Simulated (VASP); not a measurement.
Runs of VASP 6.6.1 on Cl. The structure is that of space group P6_3/mmc (No. 194), or close to it. The cells are those of the table. 

```tsv
task	cell	cutoff (eV)	gap on the mesh (eV)	pressure (GPa)
electric field gradients	a = 3.692, b = 3.692, c = 3.950 Å, angles 90.0, 90.0, 120.0°, 2 atoms	520	none	-0.7
relaxation of cell and atoms	relaxed from a = 2.512, b = 2.512, c = 4.070 Å, angles 90.0, 90.0, 120.0°, 2 atoms	600	none	0.0
electric field gradients	a = 3.644, b = 3.644, c = 3.898 Å, angles 90.0, 90.0, 120.0°, 2 atoms	520	none	(a)
electric field gradients	a = 3.668, b = 3.668, c = 3.924 Å, angles 90.0, 90.0, 120.0°, 2 atoms	520	none	-0.1
```

Alike in all rows: level PBE; potentials or basis VASP PAW PBE potentials, release 64 (Cl); no spin polarisation; k mesh 19 × 19 × 10; smearing fermi-dirac 0.03 eV.

Fill in the values left out.

(a) 0.6.

A gap of «none» marks levels without a gap at the run's occupations.

Run times: 4 timed runs behind this (inputs of 2 atoms) took 94 s to 10 min of wall time each, on one MPI rank of Intel Xeon Platinum 8488C (Sapphire Rapids). Among them: PBE cell relaxation, 10 min. Launch command: `mpirun -np 1 vasp_std > vasp.out`. The hosts were shared, so the times are rough.
